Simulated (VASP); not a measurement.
# CdSe (F-43m) in VASP: G0W0 quasiparticle levels with PBE

Aim: the G0W0 quasiparticle levels of CdSe with PBE.

Everything below comes from runs of VASP 6.6.1. Logs are shortened: lines on timing, memory, paths and dates and some standing lists are left out, and cuts for length are marked.

### 1 The cell of the first run

It takes space group F-43m (No. 216, cubic). Conventional cell: a = 6.136 Å, b = 6.136 Å, c = 6.136 Å, α = 90.00°, β = 90.00°, γ = 90.00°. Within 3.5 Å of Cd (site symmetry -43m) lie 4 Se at 2.66 Å. Within 3.5 Å of Se (site symmetry -43m) lie 4 Cd at 2.66 Å.

### 2 G0W0 quasiparticle levels, PBE

Contents of POSCAR:

```
CdSe
1.0
    0.0000000000      3.0677809642      3.0677809642
    3.0677809642      0.0000000000      3.0677809642
    3.0677809642      3.0677809642      0.0000000000
Cd Se
1 1
Direct
    0.0000000000      0.0000000000      0.0000000000
    0.2500000000      0.2500000000      0.2500000000
```

Contents of INCAR.step1:

```
SYSTEM = CdSe
PREC = Accurate
ENCUT = 500
EDIFF = 1E-8
ISMEAR = 0
SIGMA = 0.01
LREAL = .False.
LASPH = .True.
NELM = 60
ALGO = Normal
LWAVE = .True.
LCHARG = .False.
GGA = PE
```

Contents of INCAR.step2:

```
SYSTEM = CdSe
PREC = Accurate
ENCUT = 500
EDIFF = 1E-8
ISMEAR = 0
SIGMA = 0.01
LREAL = .False.
LASPH = .True.
NELM = 1
ALGO = Exact
LWAVE = .True.
LCHARG = .False.
GGA = PE
NBANDS = 408
LOPTICS = .True.
ISTART = 1
```

Contents of INCAR.step3:

```
SYSTEM = CdSe
PREC = Accurate
ENCUT = 500
EDIFF = 1E-8
ISMEAR = 0
SIGMA = 0.01
LREAL = .False.
LASPH = .True.
ALGO = EVGW0
LWAVE = .False.
LCHARG = .False.
GGA = PE
NELMGW = 1
NBANDS = 408
ENCUTGW = 200
NOMEGA = 96
PRECFOCK = Fast
ISTART = 1
NBANDSGW = 17
OMEGAMAX = 20
```

Contents of KPOINTS:

```
regular mesh
0
Gamma
  4 4 4
  0 0 0
```

Potentials or basis: VASP PAW PBE potentials, release 64 (Cd_GW, Se_GW).

Command:

```bash
cat potpaw_PBE.64/Cd_GW/POTCAR potpaw_PBE.64/Se_GW/POTCAR > POTCAR
cp INCAR.step1 INCAR
mpirun -np 1 vasp_std > vasp.out
cp INCAR.step2 INCAR
mpirun -np 1 vasp_std > vasp.out
cp INCAR.step3 INCAR
mpirun -np 1 vasp_std > vasp.out
```

OUTCAR:

```text
SYSTEM = CdSe
   PREC = Accurate
   ENCUT = 500
   EDIFF = 1E-8
   ISMEAR = 0
   LREAL = .False.
   LASPH = .True.
   GGA = PE
   NELMGW = 1
   ENCUTGW = 200
   PRECFOCK = Fast
   ISTART = 1

 ion  position               nearest neighbor table
   1  0.000  0.000  0.000-   2 2.66   2 2.66   2 2.66   2 2.66
   2  0.250  0.250  0.250-   1 2.66   1 2.66   1 2.66   1 2.66

  LATTYP: Found a face centered cubic cell.
 ALAT       =     6.1355619284

  Lattice vectors:

 A1 = (   0.0000000000,   3.0677809642,   3.0677809642)
 A2 = (   3.0677809642,   0.0000000000,   3.0677809642)
 A3 = (   3.0677809642,   3.0677809642,   0.0000000000)

Analysis of symmetry for initial positions (statically):
=====================================================================
 Subroutine PRICEL returns:
 Original cell was already a primitive cell.

 Routine SETGRP: Setting up the symmetry group for a
 face centered cubic supercell.

 Subroutine GETGRP returns: Found 24 space group operations
 (whereof 24 operations were pure point group operations)
 out of a pool of 48 trial point group operations.

The static configuration has the point symmetry T_d .

Analysis of symmetry for dynamics (positions and initial velocities):
=====================================================================
 Subroutine PRICEL returns:
 Original cell was already a primitive cell.

 Routine SETGRP: Setting up the symmetry group for a
 face centered cubic supercell.

 Subroutine GETGRP returns: Found 24 space group operations
 (whereof 24 operations were pure point group operations)
 out of a pool of 48 trial point group operations.

The dynamic configuration has the point symmetry T_d .

 Subroutine INISYM returns: Found 24 space group operations
 (whereof 24 operations are pure point group operations),
 and found     1 'primitive' translations

----------------------------------------------------------------------------------------

                                     Primitive cell

  volume of cell :      57.7435

  direct lattice vectors                    reciprocal lattice vectors
[... 41 lines left out ...]

 Following reciprocal coordinates:
            Coordinates               Weight
  0.000000  0.000000  0.000000      1.000000
  0.250000  0.000000  0.000000      8.000000
  0.500000  0.000000  0.000000      4.000000
  0.250000  0.250000  0.000000      6.000000
  0.500000  0.250000  0.000000     24.000000
 -0.250000  0.250000  0.000000     12.000000
  0.500000  0.500000  0.000000      3.000000
 -0.250000  0.500000  0.250000      6.000000
   k-points           NKPTS =      8   k-points in BZ     NKDIM =     64   number of bands    NBANDS=    408
   number of dos      NEDOS =    301   number of ions     NIONS =      2
   total plane-waves  NPLWV =  32768
   dimension x,y,z NGX =    32 NGY =   32 NGZ =   32
   dimension x,y,z NGXF=    64 NGYF=   64 NGZF=   64
   ions per type =               1   1
   NGX,Y,Z   is equivalent  to a cutoff of  12.26, 12.26, 12.26 a.u.
   NGXF,Y,Z  is equivalent  to a cutoff of  24.52, 24.52, 24.52 a.u.
 SYSTEM =  CdSe
   PREC   = accura    normal or accurate (medium, high low for compatibility)
   ISTART =      1    job   : 0-new  1-cont  2-samecut
   ICHARG =      0    charge: 1-file 2-atom 10-const
   ISPIN  =      1    spin polarized calculation?
   LNONCOLLINEAR =      F non collinear calculations
   LSORBIT =      F    spin-orbit coupling
   LASPH  =      T    aspherical Exc in radial PAW
   ENCUT  =  500.0 eV  36.75 Ry    6.06 a.u.   7.91  7.91  7.91*2*pi/ulx,y,z
   NELM   =     60;   NELMIN=  2; NELMDL=  0     # of ELM steps
   EDIFF  = 0.1E-07   stopping-criterion for ELM
   LREAL  =      F    real-space projection
   EDIFFG = 0.1E-06   stopping-criterion for IOM
   NSW    =      0    number of steps for IOM
   IBRION =     -1    ionic relax: 0-MD 1-quasi-New 2-CG
   NFREE  =      0    steps in history (QN), initial steepest desc. (CG)
   ISIF   =      0    stress and relaxation
   ISYM   =      3    0-nonsym 1-usesym 2-fastsym
   POTIM  = 0.5000    time-step for ionic-motion
   TEBEG  =    0.0;   TEEND  =   0.0 temperature during run
   PSTRESS=    0.0 pullay stress
   NELECT =      18.0000    total number of electrons
   NUPDOWN=      -1.0000    fix difference up-down
   EMIN   =  10.00;   EMAX   =-10.00  energy-range for DOS
   EFERMI =   0.00;   METHOD = LEGACY
   ISMEAR =     0;   SIGMA  =   0.01  broadening in eV -4-tet -1-fermi 0-gaus
   EFERMI_NEDOS =   21; number of points for ismear=-14 and -15
   IALGO  =     38    algorithm
   IMIX   =      4    mixing-type and parameters
     AMIX     =   0.40;   BMIX     =  1.00
     AMIX_MAG =   1.60;   BMIX_MAG =  1.00
  volume/ion in A,a.u.               =      28.87       194.84
  Fermi-wavevector in a.u.,A,eV,Ry     =   1.110021  2.097636 16.764382  1.232147
  Thomas-Fermi vector in A             =   2.246568
   LORBIT       =      0    0 simple, 1 ext, 2 COOP (PROOUT), +10 PAW based schemes
   GGA     = PE    functional components
   LHFCALC =     T    Hartree Fock is set to
   PRECFOCK=fast      Normal, Fast or Accurate (Low or Medium for compatibility)
   ENCUT4O =  -1.0   cutoff for four orbital integrals eV
   NKREDX  =     1    reduce k-point grid by
   NKREDY  =     1    reduce k-point grid by
   NKREDZ  =     1    reduce k-point grid by
   AEXX    =    1.0000 exact exchange contribution
   HFSCREEN=    0.0000 screening length (either q_TF or 0.3 A-1)
   HFSCREENC=   0.0000 screening length for correlation (either q_TF or 0.3 A-1)
   ENCUTFOCK=  -1.0 apply spherical cutoff to Coloumb kernel
   IVDW    =     0    specifies the selected vdW correction
   LEPSILON=     F    determine dielectric tensor
   LRPA    =     F    only Hartree local field effects (RPA)
   LRPAFORCE           =     F    calculate RPA forces
   ENCUTGW             = 200.0    cutoff for response function in eV
   ENCUTGWSOFT         = 160.0    soft cutoff for Coulomb kernel in GW response function in eV
   ENCUTLF             =  -1.0    cutoff for local field effects
   NELMGW              =     1    number of iterations in solving QP/BSE equation
   NELMHF              =     1    number of iterations in the inner HF iteration
   NKREDLFX            =     1    NKREDLFY  =   1   NKREDLFZ  =   1
 non-spin polarized calculation
 Gauss-broadening in eV      SIGMA  =   0.01
  energy-cutoff  :      500.00
  volume of cell :       57.74
 maximum number of plane-waves:      1476
  NGX = 18; NGY = 18; NGZ = 18
   NGX = 15   NGY = 15   NGZ = 15
 maximum number of plane-waves:       388

 QP shifts <psi_nk| G(iteration)W_0 |psi_nk>: iteration 1
 for sc-GW calculations column KS-energies equals QP-energies in previous step
 and V_xc(KS)=  KS-energies - (<T + V_ion + V_H > + <T+V_H+V_ion>^1  + <V_x>^1)

 k-point   1 :       0.0000    0.0000    0.0000
  band No.  KS-energies  QP-energies   sigma(KS)   V_xc(KS)     V^pw_x(r,r')   Z            occupation Imag(sigma)

      1     -10.5366     -10.9661     -13.1025     -12.3869     -19.6809       0.6003       2.0000       0.9850
      2      -5.9722      -7.7386     -17.8320     -15.1945     -22.9420       0.6697       2.0000       0.2166
      3      -5.9722      -7.7386     -17.8320     -15.1945     -22.9420       0.6697       2.0000       0.2166
      4      -5.9722      -7.7386     -17.8320     -15.1945     -22.9420       0.6697       2.0000       0.2166
      5      -5.6280      -7.4843     -18.2429     -15.4962     -23.2397       0.6758       2.0000       0.1636
      6      -5.6280      -7.4843     -18.2429     -15.4962     -23.2397       0.6758       2.0000       0.1636
[... 143 lines left out ...]
      3      -5.7956      -7.6139     -18.1036     -15.4084     -23.1889       0.6747       2.0000       0.2013
      4      -5.6592      -7.5096     -18.2285     -15.4911     -23.2544       0.6760       2.0000       0.1767
      5      -5.6228      -7.4717     -18.2041     -15.4697     -23.2094       0.6761       2.0000       0.1687
      6      -5.1740      -6.9274     -18.1694     -15.5957     -23.1371       0.6813       2.0000       0.2040
[... 9 lines left out ...]
     16      14.7359      14.8290      -9.3837      -9.5133      -3.7165       0.7189       0.0000      -0.4541
     17      14.8726      14.9390     -10.2493     -10.3416      -4.4629       0.7196       0.0000      -0.5249
```

OUTCAR.step1:

```text
SYSTEM = CdSe
   PREC = Accurate
   ENCUT = 500
   EDIFF = 1E-8
   ISMEAR = 0
   LREAL = .False.
   LASPH = .True.
[... 329 lines left out ...]
      0.00000      0.00000      0.00000        -0.000000     -0.000000     -0.000000
      1.53389      1.53389      1.53389         0.000000      0.000000      0.000000
 -----------------------------------------------------------------------------------
    total drift:                                0.000000      0.000000      0.000000

  FREE ENERGIE OF THE ION-ELECTRON SYSTEM (eV)
  ---------------------------------------------------
  free  energy   TOTEN  =        -5.4751200402 eV

  energy  without entropy=       -5.4751200402  energy(sigma->0) =       -5.47512004
```

OUTCAR.step2:

```text
SYSTEM = CdSe
   PREC = Accurate
   ENCUT = 500
   EDIFF = 1E-8
[... 729 lines left out ...]
  --------------------------------------------------------------------------------------------------------------
     0.00000    55.02076    55.02076    55.02076    -0.00000     0.00000     0.00000
     2.60261     5.40114     5.40114     5.40114    -0.00000    -0.00000     0.00000
     5.20522    -6.91945    -6.91945    -6.91945    -0.00000    -0.00000     0.00000
     7.80784    -2.44719    -2.44719    -2.44719    -0.00000    -0.00000    -0.00000
    10.41045    -1.08255    -1.08255    -1.08255     0.00000    -0.00000     0.00000
    13.01306    -0.16107    -0.16107    -0.16107    -0.00000    -0.00000    -0.00000
[... 92 lines left out ...]
   255.05597     0.99121     0.99121     0.99121     0.00000    -0.00000    -0.00000
   257.65858     0.99139     0.99139     0.99139     0.00000    -0.00000    -0.00000
```

It took 15 min on 1 thread of Intel Xeon Platinum 8488C (Sapphire Rapids), shared host; peak memory 1.3 GiB.

What came out:

* Quasiparticle gap: 1.20 eV
* Least direct quasiparticle gap: 1.20 eV
* Band gap of the starting levels on the mesh: 0.53 eV
* Least direct gap of the starting levels on the mesh: 0.53 eV

Caveat: the k points lie up to 0.44 Å⁻¹ apart; bands, screening cutoff and mesh are small and nothing is extrapolated, so the quasiparticle values aren't converged; the structure was generated, so it needn't be the stable form of CdSe.
